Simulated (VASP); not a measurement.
A run of VASP 6.6.1 is set up as follows.

Contents of INCAR:

```
SYSTEM = CdTe2Se4
PREC = Accurate ; ENCUT = 500
EDIFF = 1E-6 ; ISMEAR = -5
SIGMA = 0.1 ; LREAL = .False.
LASPH = .True. ; NELM = 120
ALGO = Normal ; ISIF = 2
LWAVE = .False. ; LCHARG = .False.
GGA = PE ; NBANDS = 33
GGA_COMPAT = .False.
```

File KPOINTS:

```
Automatic mesh
0
Gamma
  4 4 4
  0 0 0
```

POSCAR

```
CdTe2Se4
1.0
    0.0000000000      5.6133330000      0.0000000000
    5.6133330000      0.0000000000      0.0000000000
    2.8066660000      2.8066660000     -5.4298360000
Te Se Cd
2 4 1
Direct
    0.7500000000      0.2500000000      0.5000000000
    0.5000000000      0.5000000000      0.0000000000
    0.3738000000      0.4384000000      0.7104000000
    0.5616000000      0.0842000000      0.2896000000
    0.9158000000      0.8512000000      0.7104000000
    0.1488000000      0.6262000000      0.2896000000
    0.0000000000      0.0000000000      0.0000000000
```

Potentials or basis: VASP PAW PBE potentials, release 64 (Te, Se, Cd).

Command:

```sh
$ cat potpaw_PBE.64/Te/POTCAR potpaw_PBE.64/Se/POTCAR potpaw_PBE.64/Cd/POTCAR > POTCAR
$ mpirun -np 1 vasp_std > vasp.out
```

What does it give for the largest force?

3.296 eV/Å.

What does it give for the pressure?

23.2 GPa.

Stress tensor (GPa, compression positive):
```
22.74  0.00  0.00
 0.00 22.74  0.00
 0.00  0.00 24.11
```

Caveat: the cell stands under pressure; forces of over 1 eV/Å act on the atoms, so gaps and moduli don't describe the material at rest; tetrahedron occupations give inexact forces and stress in metals.

The PBE single point behind this (7 atoms in its input) took 2 min of wall time on one MPI rank of Intel Xeon 8481C. The host was shared with other jobs.
